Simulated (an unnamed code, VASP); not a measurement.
**One calculation of MgSe, two programs**

INCAR

```
SYSTEM = MgSe
ALGO = Normal ; EDIFF = 1E-6
ENCUT = 600 ; GGA = PE
GGA_COMPAT = .False. ; ISIF = 2
ISMEAR = 0 ; LASPH = .True.
LCHARG = .False. ; LREAL = .False.
LWAVE = .False. ; NBANDS = 11
NELM = 120 ; PREC = Accurate
SIGMA = 0.1
```

Contents of KPOINTS:

```
k-points
0
Gamma
  4 4 4
  0 0 0
```

File POSCAR:

```
MgSe
1.0
    0.0000000000      2.7341140846      2.7341140846
    2.7341140846      0.0000000000      2.7341140846
    2.7341140846      2.7341140846      0.0000000000
Mg Se
1 1
Direct
    0.0000000000      0.0000000000      0.0000000000
    0.2500000000      0.2500000000      0.2500000000
```

Input for the unnamed code:

```yaml
crystal:
  lattice:
    - [0.0, 2.7341140846, 2.7341140846]
    - [2.7341140846, 0.0, 2.7341140846]
    - [2.7341140846, 2.7341140846, 0.0]
  atoms:
    - { symbol: Mg, position: [0.0, 0.0, 0.0] }
    - { symbol: Se, position: [0.25, 0.25, 0.25] }
basis:
  ecutwfc: 420
kpoints:
  mp_grid: { grid: [4, 4, 4] }
hamiltonian:
  xc: pbe
scf:
  occupations: { method: gaussian, width: 0.1 }
output:
  forces: true
  stress: true
  eigenvalues: true
```

Alike in both runs: task single point; functional PBE; k mesh 4 × 4 × 4; occupations gaussian, width 0.1 eV; no spin polarisation.

```csv
,VASP,unnamed code
version,VASP 6.6.1,unnamed code
potentials or method,"VASP PAW PBE potentials, release 64 (Mg, Se), cutoff 600 eV","scalar-relativistic, plane waves, PAW"
valence electrons in the cell,8,26
```

```tsv
	VASP	unnamed code	unnamed code less VASP
gap on the k mesh at the Fermi level (eV)	3.07	3.08	+0.015
least direct gap on the mesh (eV)	3.85	3.85	-0.001
pressure (GPa)	22.1	22.0	-0.14
```

The functional is the same, so the differences come from potentials, cutoffs and numerics. VASP's potentials hold 8 valence electrons a cell and the unnamed code's 26, so a difference there can come from the potentials and not from the codes.

The k mesh is coarse, so the values compare programs but aren't converged.

Cost of the runs:

- unnamed code: 2.5 s of wall time on 1 thread (processor not recorded), started by `dft run input.yaml --threads 1 --pin off --max-ram 1331MiB --backend cpu --events-out ev --progress --plain --runs-dir out`.

Each time is that of a single run on a host shared with other jobs, which can slow it. A time includes anything else that the run computed. The unnamed code was a development build. These times show the scale of the cost.
